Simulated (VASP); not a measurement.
Set up this calculation in VASP 6.6.1, as the native input.

```yaml
Task: single point
Functional: PBE
Potentials_or_basis: VASP PAW PBE potentials, release 64 (Y_sv, B)
Cutoff: 500 eV
k_mesh: 14 × 14 × 14
Occupations: gaussian, width 0.1 eV
Spin: no spin polarisation
Dipole_correction: no
Further_INCAR_settings: ALGO = Normal; EDIFF = 1e-06; NBANDS = 18
```

The structure of YB3 lies in POSCAR:

```
YB3
1.0
    0.0000000000      2.8448519142      2.8448519142
    2.8448519142      0.0000000000      2.8448519142
    2.8448519142      2.8448519142      0.0000000000
Y B
1 3
Direct
    0.0000000000      0.0000000000      0.0000000000
    0.5000000000      0.5000000000      0.5000000000
    0.2500000000      0.2500000000      0.2500000000
    0.7500000000      0.7500000000      0.7500000000
```

One way to write it, as run:

INCAR

```
ALGO     = Normal         # electronic algorithm
EDIFF    = 1E-6           # SCF threshold, eV
ENCUT    = 500            # plane-wave cutoff, eV
GGA      = PE             # functional
GGA_COMPAT= False        
ISIF     = 2              # what is computed and relaxed
ISMEAR   = 0              # smearing method
LASPH    = True           # aspherical terms in the spheres
LCHARG   = False          # write CHGCAR
LREAL    = False          # projectors in reciprocal space
LWAVE    = False          # write WAVECAR
NBANDS   = 18             # bands
NELM     = 120            # most SCF steps
PREC     = Accurate       # precision mode
SIGMA    = 0.1            # smearing width, eV
```

KPOINTS

```
k-points
0
Gamma
  14 14 14
```

Potentials or basis: VASP PAW PBE potentials, release 64 (Y_sv, B).

Run with:

```console
$ cat potpaw_PBE.64/Y_sv/POTCAR potpaw_PBE.64/B/POTCAR > POTCAR
$ mpirun -np 1 vasp_std > vasp.out
```

It gave:

The pressure is -0.2 GPa. The band gap on the k mesh is zero (bands 10 and 11 overlap by 2.75 eV).

It took 68 s on 1 thread of Intel(R) Xeon(R) Processor (Emerald Rapids), with other jobs on the host, peak memory 0.24 GiB.
